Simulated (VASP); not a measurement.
# Li4NbO4 (Cm) in VASP: notebook

Runs on Li4NbO4. Level: PBEsol. Tasks: single point.

Program: VASP 6.6.1. These are calculated values, not measurements. Logs are shortened: lines on timing, memory, paths and dates and some standing lists are left out, and cuts for length are marked.

### 1 The cell of the first run

The structure is monoclinic, space group Cm (No. 8). Conventional cell: a = 10.782 Å, b = 3.260 Å, c = 7.624 Å, α = 90.00°, β = 135.00°, γ = 90.00°. Li (site symmetry m) has 1 O at 1.22 Å within 1.6 Å. Within 2.6 Å of Li (site symmetry m) lie 4 O at 1.92 to 2.04 Å and 4 Li at 2.32 to 2.51 Å. Li (site symmetry m) has 4 O at 1.92 to 2.04 Å and 2 Li at 2.51 Å within 2.6 Å. Li (site symmetry m) has 4 O at 1.92 to 2.04 Å within 2.5 Å. Within 2.6 Å of Nb (site symmetry m) lie 4 O at 1.94 Å and 1 Li at 2.58 Å. Within 2.5 Å of O (site symmetry m) lie 4 Li at 1.92 to 2.04 Å and 1 Nb at 1.94 Å. Within 2.6 Å of O (site symmetry m) lie 1 Nb at 1.94 Å and 4 Li at 1.94 to 2.37 Å. O (site symmetry m) has 4 Li at 1.92 to 2.42 Å and 1 Nb at 1.94 Å within 2.5 Å.

### 2 Single point, PBEsol (atom 1 (Li) moved by -0.810 Å along [1 0 0] and +0.000 Å along [0 1 0])

INCAR reads:

```
SYSTEM = Li4NbO4
PREC     = Accurate       ! precision mode
ENCUT    = 520            ! plane-wave cutoff, eV
EDIFF    = 1E-6           ! SCF threshold, eV
ISMEAR   = 0              ! smearing method
SIGMA    = 0.05           ! smearing width, eV
LREAL    = .False.        ! projectors in reciprocal space
LASPH    = .True.         ! aspherical terms in the spheres
NELM     = 80             ! most SCF steps
ALGO     = Normal         ! electronic algorithm
ISIF     = 2              ! what is computed and relaxed
LWAVE    = .False.        ! write WAVECAR
LCHARG   = .False.        ! write CHGCAR
GGA      = PS             ! functional
NBANDS   = 34             ! bands
```

KPOINTS reads:

```
Automatic mesh
0
Gamma
  10 10 10
  0 0 0
```

POSCAR reads:

```
Li4NbO4
1.0
   -3.8119495391      3.8119495391      1.6301049253
    3.8119495391     -3.8119495391      1.6301049253
    3.8119495391      3.8119495391     -1.6301049253
Li Nb O
4 1 4
Direct
    0.3341549847      0.0510831738      0.3852381585
    0.8426719780      0.3341549847      0.1768269627
    0.1573280220      0.6658450153      0.8231730373
    0.6658450153      0.8426719780      0.5085169933
    0.0000000000      0.0000000000      0.0000000000
    0.7589255465      0.0797104317      0.8386359782
    0.9202895683      0.7589255465      0.6792151148
    0.0797104317      0.2410744535      0.3207848852
    0.2410744535      0.9202895683      0.1613640218
```

Potentials or basis: VASP PAW PBE potentials, release 64 (Li_sv, Nb_sv, O).

On the command line:

```sh
$ cat potpaw_PBE.64/Li_sv/POTCAR potpaw_PBE.64/Nb_sv/POTCAR potpaw_PBE.64/O/POTCAR > POTCAR
$ mpirun -np 1 vasp_std > vasp.out
```

OUTCAR:

```text
SYSTEM = Li4NbO4
   PREC = Accurate
   ENCUT = 520
   EDIFF = 1E-6
   ISMEAR = 0
   LREAL = .False.
   LASPH = .True.
   NELM = 80
   ISIF = 2
   GGA = PS

 ion  position               nearest neighbor table
   1  0.334  0.051  0.385-   9 1.22   2 2.32   2 2.32   5 2.58
   2  0.843  0.334  0.177-   9 1.92   9 1.92   8 1.94   6 2.04   1 2.32   1 2.32   3 2.51   3 2.51
                             5 2.82
   3  0.157  0.666  0.823-   6 1.92   6 1.92   7 1.94   9 2.04   2 2.51   2 2.51   5 2.82
   4  0.666  0.843  0.509-   8 1.92   8 1.92   6 1.94   7 2.04   5 2.82
   5  0.000  0.000  0.000-   7 1.94   8 1.94   6 1.94   9 1.94   1 2.58   3 2.82   4 2.82   2 2.82

   6  0.759  0.080  0.839-   3 1.92   3 1.92   5 1.94   4 1.94   2 2.04
   7  0.920  0.759  0.679-   5 1.94   3 1.94   4 2.04
   8  0.080  0.241  0.321-   4 1.92   4 1.92   5 1.94   2 1.94
   9  0.241  0.920  0.161-   1 1.22   2 1.92   2 1.92   5 1.94   3 2.04

  LATTYP: Found a body centered tetragonal cell.
 ALAT       =     7.6238990782
 C/A-ratio  =     0.4276302476

  Lattice vectors:

 A1 = (  -3.8119495391,   3.8119495391,   1.6301049253)
 A2 = (   3.8119495391,  -3.8119495391,   1.6301049253)
 A3 = (   3.8119495391,   3.8119495391,  -1.6301049253)

Analysis of symmetry for initial positions (statically):
=====================================================================
 Subroutine PRICEL returns:
 Original cell was already a primitive cell.

 Routine SETGRP: Setting up the symmetry group for a
 body centered tetragonal supercell.

 Subroutine GETGRP returns: Found  2 space group operations
 (whereof  2 operations were pure point group operations)
 out of a pool of 16 trial point group operations.

The static configuration has the point symmetry C_1h.

Analysis of symmetry for dynamics (positions and initial velocities):
=====================================================================
 Subroutine PRICEL returns:
 Original cell was already a primitive cell.

 Routine SETGRP: Setting up the symmetry group for a
 body centered tetragonal supercell.

 Subroutine GETGRP returns: Found  2 space group operations
 (whereof  2 operations were pure point group operations)
 out of a pool of 16 trial point group operations.

The dynamic configuration has the point symmetry C_1h.

 Subroutine INISYM returns: Found  2 space group operations
 (whereof  2 operations are pure point group operations),
 and found     1 'primitive' translations

----------------------------------------------------------------------------------------

                                     Primitive cell

  volume of cell :      94.7480

  direct lattice vectors                    reciprocal lattice vectors
    -3.811949539  3.811949539  1.630104925     0.000000000  0.131166479  0.306728722
     3.811949539 -3.811949539  1.630104925     0.131166479  0.000000000  0.306728722
     3.811949539  3.811949539 -1.630104925     0.131166479  0.131166479  0.000000000

  length of vectors
     5.631976620  5.631976620  5.631976620     0.333597293  0.333597293  0.185497414

  position of ions in fractional coordinates (direct lattice)
     0.334154985  0.051083174  0.385238159
     0.842671978  0.334154985  0.176826963
     0.157328022  0.665845015  0.823173037
     0.665845015  0.842671978  0.508516993
     0.000000000  0.000000000  0.000000000
     0.758925547  0.079710432  0.838635978
     0.920289568  0.758925547  0.679215115
     0.079710432  0.241074453  0.320784885
     0.241074453  0.920289568  0.161364022

  ion indices of the primitive-cell ions
   primitive index   ion index
                 1           1
                 2           2
                 3           3
                 4           4
                 5           5
                 6           6
                 7           7
                 8           8
                 9           9

----------------------------------------------------------------------------------------

 KPOINTS: Automatic mesh

Automatic generation of k-mesh.
 Grid dimensions read from file:
 generate k-points for:   10   10   10

 Generating k-lattice:

  Cartesian coordinates                     Fractional coordinates (reciprocal lattice)
     0.000000000  0.013116648  0.030672872     0.100000000  0.000000000  0.000000000
     0.013116648  0.000000000  0.030672872     0.000000000  0.100000000  0.000000000
     0.013116648  0.013116648  0.000000000     0.000000000  0.000000000  0.100000000

  Length of vectors
     0.033359729  0.033359729  0.018549741

  Shift w.r.t. Gamma in fractional coordinates (k-lattice)
     0.000000000  0.000000000  0.000000000

 Subroutine IBZKPT returns following result:
 ===========================================

 Found    282 irreducible k-points:

 Following reciprocal coordinates:
            Coordinates               Weight
  0.000000  0.000000  0.000000      1.000000
  0.100000  0.000000 -0.000000      4.000000
  0.100000  0.000000 -0.100000      4.000000
  0.200000  0.000000 -0.000000      4.000000
  0.200000  0.000000 -0.200000      4.000000
  0.300000 -0.000000  0.000000      4.000000
[... 16 lines left out ...]
  0.500000  0.000000 -0.400000      4.000000
 -0.100000 -0.400000  0.000000      4.000000
 [... further k-points ...]
   k-points           NKPTS =    282   k-points in BZ     NKDIM =    282   number of bands    NBANDS=     34
   number of dos      NEDOS =    301   number of ions     NIONS =      9
   total plane-waves  NPLWV =  74088
   dimension x,y,z NGX =    42 NGY =   42 NGZ =   42
   dimension x,y,z NGXF=    84 NGYF=   84 NGZF=   84
   ions per type =               4   1   4
   NGX,Y,Z   is equivalent  to a cutoff of  12.40, 12.40, 12.40 a.u.
   NGXF,Y,Z  is equivalent  to a cutoff of  24.80, 24.80, 24.80 a.u.
 SYSTEM =  Li4NbO4
   PREC   = accura    normal or accurate (medium, high low for compatibility)
   ISTART =      0    job   : 0-new  1-cont  2-samecut
   ICHARG =      2    charge: 1-file 2-atom 10-const
   ISPIN  =      1    spin polarized calculation?
   LNONCOLLINEAR =      F non collinear calculations
   LSORBIT =      F    spin-orbit coupling
   LASPH  =      T    aspherical Exc in radial PAW
   ENCUT  =  520.0 eV  38.22 Ry    6.18 a.u.  10.47 10.47 10.47*2*pi/ulx,y,z
   NELM   =     80;   NELMIN=  2; NELMDL= -5     # of ELM steps
   EDIFF  = 0.1E-05   stopping-criterion for ELM
   LREAL  =      F    real-space projection
   EDIFFG = 0.1E-04   stopping-criterion for IOM
   NSW    =      0    number of steps for IOM
   IBRION =     -1    ionic relax: 0-MD 1-quasi-New 2-CG
   NFREE  =      0    steps in history (QN), initial steepest desc. (CG)
   ISIF   =      2    stress and relaxation
   ISYM   =      2    0-nonsym 1-usesym 2-fastsym
   POTIM  = 0.5000    time-step for ionic-motion
   TEBEG  =    0.0;   TEEND  =   0.0 temperature during run
   PSTRESS=    0.0 pullay stress
   NELECT =      49.0000    total number of electrons
   NUPDOWN=      -1.0000    fix difference up-down
   EMIN   =  10.00;   EMAX   =-10.00  energy-range for DOS
   EFERMI =   0.00;   METHOD = LEGACY
   ISMEAR =     0;   SIGMA  =   0.05  broadening in eV -4-tet -1-fermi 0-gaus
   EFERMI_NEDOS =   21; number of points for ismear=-14 and -15
   IALGO  =     38    algorithm
   IMIX   =      4    mixing-type and parameters
     AMIX     =   0.40;   BMIX     =  1.00
     AMIX_MAG =   1.60;   BMIX_MAG =  1.00
  volume/ion in A,a.u.               =      10.53        71.04
  Fermi-wavevector in a.u.,A,eV,Ry     =   1.314065  2.483223 23.494096  1.726767
  Thomas-Fermi vector in A             =   2.444344
   LORBIT       =      0    0 simple, 1 ext, 2 COOP (PROOUT), +10 PAW based schemes
   GGA     = PS    functional components
   LHFCALC =     F    Hartree Fock is set to
   AEXX    =    0.0000 exact exchange contribution
   IVDW    =     0    specifies the selected vdW correction
   LEPSILON=     F    determine dielectric tensor
   LRPA    =     F    only Hartree local field effects (RPA)
 non-spin polarized calculation
 Gauss-broadening in eV      SIGMA  =   0.05
  energy-cutoff  :      520.00
  volume of cell :       94.75
 maximum number of plane-waves:      2570
 NGX is ok and might be reduce to    42

 number of electron      48.9999995 magnetization

 Free energy of the ion-electron system (eV)
  ---------------------------------------------------
  ext. energy  EPLUGINS =         0.00000000
  ---------------------------------------------------
  free energy    TOTEN  =       -54.74548150 eV

  energy without entropy =      -54.74548150  energy(sigma->0) =      -54.74548150

 E-fermi :   3.4205     XC(G=0):  -9.9778

 val. band max:        3.1777899471   @ k =  -0.1000  -0.1000   0.1000
 cond. band min:       4.4319205320   @ k =  -0.4000  -0.3000   0.3000
 fundamental gap:      1.2541305849
 Fermi energy:         3.4204862399

 k-point     1 :       0.0000    0.0000    0.0000
  band No.  band energies     occupation
      1     -51.8657      2.00000
      2     -40.5296      2.00000
      3     -40.3622      2.00000
      4     -39.7587      2.00000
      5     -39.5246      2.00000
      6     -28.2834      2.00000
[... 26 lines left out ...]
     33      11.6142      0.00000
     34      13.5705      0.00000

 k-point     2 :       0.1000    0.0000   -0.0000
  band No.  band energies     occupation
      1     -51.8638      2.00000
      2     -40.5255      2.00000
      3     -40.3655      2.00000
      4     -39.7582      2.00000
      5     -39.5241      2.00000
      6     -28.2808      2.00000
[... 26 lines left out ...]
     33      11.5353      0.00000
     34      13.3445      0.00000

 k-point     3 :       0.1000    0.0000   -0.1000
  band No.  band energies     occupation
      1     -51.8638      2.00000
      2     -40.5255      2.00000
      3     -40.3654      2.00000
      4     -39.7582      2.00000
      5     -39.5241      2.00000
      6     -28.2808      2.00000
[... 26 lines left out ...]
     33      11.5019      0.00000
     34      13.4027      0.00000

 k-point     4 :       0.2000    0.0000   -0.0000
  band No.  band energies     occupation
      1     -51.8586      2.00000
      2     -40.5136      2.00000
      3     -40.3746      2.00000
      4     -39.7570      2.00000
      5     -39.5226      2.00000
      6     -28.2740      2.00000
[... 26 lines left out ...]
     33      11.5110      0.00000
     34      12.8941      0.00000

 k-point     5 :       0.2000    0.0000   -0.2000
  band No.  band energies     occupation
      1     -51.8586      2.00000
      2     -40.5136      2.00000
      3     -40.3746      2.00000
      4     -39.7570      2.00000
      5     -39.5226      2.00000
      6     -28.2740      2.00000
[... 621 lines left out ...]
 k-point    22 :       0.4000    0.1000   -0.0000
  band No.  band energies     occupation
      1     -51.8452      2.00000
      2     -40.4670      2.00000
      3     -40.4138      2.00000
      4     -39.7538      2.00000
      5     -39.5189      2.00000
      6     -28.2560      2.00000
[... 26 lines left out ...]
     33      11.6585      0.00000
     34      12.7159      0.00000

 k-point    23 :       0.5000    0.0000   -0.4000
  band No.  band energies     occupation
      1     -51.8452      2.00000
      2     -40.4670      2.00000
      3     -40.4138      2.00000
      4     -39.7538      2.00000
      5     -39.5189      2.00000
      6     -28.2560      2.00000
[... 26 lines left out ...]
     33      11.8784      0.00000
     34      12.9056      0.00000

 k-point    24 :      -0.1000   -0.4000    0.0000
  band No.  band energies     occupation
      1     -51.8452      2.00000
      2     -40.4670      2.00000
      3     -40.4138      2.00000
      4     -39.7538      2.00000
      5     -39.5189      2.00000
      6     -28.2560      2.00000
[... 26 lines left out ...]
     33      12.0403      0.00000
     34      12.7676      0.00000

 [... further k-points ...]

------------------------ aborting loop because EDIFF is reached ----------------------------------------

  FORCE on cell =-STRESS in cart. coord.  units (eV):
  Direction    XX          YY          ZZ          XY          YZ          ZX
  --------------------------------------------------------------------------------------
  -------------------------------------------------------------------------------------
  Total       13.7777783     10.4674358      0.0180867     11.7978661      0.0000000      0.0000000
  in kB      232.9806956    177.0031727      0.3058443    199.5006008      0.0000000      0.0000000
  external PRESSURE =     136.7632376 kB  Pullay stress =       0.0000000 kB

 VOLUME and BASIS-vectors are now :
 -----------------------------------------------------------------------------
  energy-cutoff  :      520.00
  volume of cell :       94.75
      direct lattice vectors                 reciprocal lattice vectors
    -3.811949539  3.811949539  1.630104925     0.000000000  0.131166479  0.306728722
     3.811949539 -3.811949539  1.630104925     0.131166479  0.000000000  0.306728722
     3.811949539  3.811949539 -1.630104925     0.131166479  0.131166479  0.000000000

 POSITION                                       TOTAL-FORCE (eV/Angst)
 -----------------------------------------------------------------------------------
      0.38945      2.54756      0.00000        18.927668     12.368694     -0.000000
     -1.26439      2.61250      1.63010        -0.866491     -0.063030     -0.000000
      5.07634      1.19945      0.00000         0.014432     -0.196636     -0.000000
      2.61250      1.26439      1.63010        -0.442240      0.617641     -0.000000
      0.00000      0.00000      0.00000        -0.641044     -1.895488      0.000000
      0.60770      5.78597      0.00000         0.070618      0.160467     -0.000000
      1.97402      3.20425      1.63010         0.021145      0.274922     -0.000000
      1.83793      0.60770      0.00000        -0.089619     -0.391083     -0.000000
      3.20425     -1.97402      1.63010       -16.994469    -10.875487     -0.000000
 -----------------------------------------------------------------------------------
    total drift:                               -0.003455     -0.003090      0.000047

  FREE ENERGIE OF THE ION-ELECTRON SYSTEM (eV)
  ---------------------------------------------------
  free  energy   TOTEN  =       -54.7454814962 eV

  energy  without entropy=      -54.7454814962  energy(sigma->0) =      -54.74548150
```

Run time: 11 min. Hardware: 1 thread of Intel Xeon 6975P-C (Granite Rapids), shared host; peak memory 0.8 GiB.

What came out:

```
Free energy            : -54.7455 eV
Largest force          : 22.611 eV/Å
Band gap on the k mesh : zero (an odd number of electrons rules out a gap without spin polarisation)
```

Forces on the atoms (eV/Å):
```
Li   18.928  12.369   0.000
Li   -0.866  -0.063   0.000
Li    0.014  -0.197   0.000
Li   -0.442   0.618   0.000
Nb   -0.641  -1.895   0.000
O     0.071   0.160   0.000
O     0.021   0.275   0.000
O    -0.090  -0.391   0.000
O   -16.994 -10.875   0.000
```

Levels at points of the mesh, in eV from the Fermi level:
| k point | band 22 | band 23 | band 24 | band 25 | band 26 | band 27 | band 28 | band 29 |
| --- | --- | --- | --- | --- | --- | --- | --- | --- |
| (0.00, 0.00, 0.00) | -1.79 | -1.66 | -1.44 | -1.41 | 2.82 | 3.22 | 3.23 | 3.71 |
| (0.50, 0.00, 0.00) | -1.97 | -1.73 | -1.67 | 1.67 | 2.15 | 3.52 | 4.39 | 5.04 |
| (0.50, 0.00, 0.50) | -2.17 | -1.73 | -1.67 | 1.74 | 2.05 | 3.57 | 4.37 | 4.99 |
| (0.50, 0.50, 0.00) | -1.84 | -1.74 | -1.47 | -1.39 | 2.81 | 3.22 | 3.43 | 4.22 |
| (0.00, 0.00, 0.50) | -1.87 | -1.80 | -1.73 | -1.65 | 2.81 | 3.23 | 3.32 | 4.09 |
| (0.50, 0.50, 0.50) | -1.96 | -1.78 | -1.59 | -1.33 | 2.80 | 2.84 | 3.25 | 4.23 |

Caveat: the cell differs from its parent crystal (atom 1 (Li) moved by -0.810 Å along [1 0 0] and +0.000 Å along [0 1 0]); the cutoff is under 1.25 times the usual one of these potentials, so pressure, stress and relaxed cells hold a basis-set (Pulay) error; atoms lie so close that the PAW spheres overlap strongly, which falsifies energies and pressures; the PAW data sets were made with another functional, which shifts forces and pressure a little; an odd number of electrons without spin polarisation forces a metal; a magnetic or distorted state may lie lower.

(Part 1 of 2 ends here.)

The gap in the log of VASP goes by the Fermi energy; the results here count the filled bands.